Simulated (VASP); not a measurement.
LiF (rocksalt type):

```
Li F
1.0
     0.00000    2.03405    2.03405
     2.03405    0.00000    2.03405
     2.03405    2.03405    0.00000
Li F
1 1
Direct
  0.00000 0.00000 0.00000
  0.50000 0.50000 0.50000
```

Base run:

| Property | Result |
| --- | --- |
| Program | VASP 6.6.1 |
| Functional | r2SCAN |
| Potentials or basis | VASP PAW PBE potentials, release 64 (Li_sv, F) |
| Cutoff | 520 eV |
| k mesh | 14 × 14 × 14 |
| Occupations | fermi-dirac, width 0.03 eV |
| Spin | no spin polarisation |

Its results: band gap on the k mesh 9.98 eV.

Problem. The run is repeated on the same cell with these changes: functional from r2SCAN to PBEsol. What comes out?

Solution. Band gap on the k mesh 8.66 eV.

A k mesh can miss the band edges.

Of two timed runs behind this (inputs of 2 atoms), the shorter took 11 s of wall time and the longer 48 s, on one MPI rank of Intel Xeon Platinum 8488C (Sapphire Rapids). The hosts were shared with other jobs, which can slow a run.
